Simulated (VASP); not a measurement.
Here is a VASP 6.6.1 calculation.

Contents of INCAR:

```
PREC = Accurate
ENCUT = 520
EDIFF = 1E-6
ISMEAR = 0
SIGMA = 0.1
LREAL = False
LASPH = True
NELM = 60
ALGO = Normal
ISIF = 2
LWAVE = False
LCHARG = True
GGA = PE
LELF = True
LVHAR = True
NBANDS = 76
```

KPOINTS

```
regular mesh
0
Gamma
  6 6 6
```

File POSCAR:

```
KAg3Br3
1.0
    7.8876053523      0.0000000000      0.0000000000
    0.0000000000      7.8876053523      0.0000000000
    0.0000000000      0.0000000000      7.8876053523
K Ag Br
2 6 6
Direct
    0.5000000000      0.5000000000      0.5000000000
    0.0000000000      0.0000000000      0.0000000000
    0.5000000000      0.0000000000      0.7500000000
    0.7500000000      0.5000000000      0.0000000000
    0.0000000000      0.7500000000      0.5000000000
    0.5000000000      0.0000000000      0.2500000000
    0.2500000000      0.5000000000      0.0000000000
    0.0000000000      0.2500000000      0.5000000000
    0.0000000000      0.5000000000      0.7500000000
    0.7500000000      0.0000000000      0.5000000000
    0.5000000000      0.7500000000      0.0000000000
    0.0000000000      0.5000000000      0.2500000000
    0.2500000000      0.0000000000      0.5000000000
    0.5000000000      0.2500000000      0.0000000000
```

Potentials or basis: VASP PAW PBE potentials, release 64 (K_sv, Ag, Br).

Launch:

```bash
$ cat potpaw_PBE.64/K_sv/POTCAR potpaw_PBE.64/Ag/POTCAR potpaw_PBE.64/Br/POTCAR > POTCAR
$ mpirun -np 1 vasp_std > vasp.out
```

**Question.** What does it give for the band gap on the k mesh?

**Answer.** Zero (bands 63 and 64 overlap by 1.37 eV).

**Question.** What does it give for the pressure?

**Answer.** 0.0 GPa.

The PBE single point behind this (14 atoms in its input) needed 22 min of wall time on one MPI rank of Intel Xeon 8481C. The host was shared, so the time is rough.
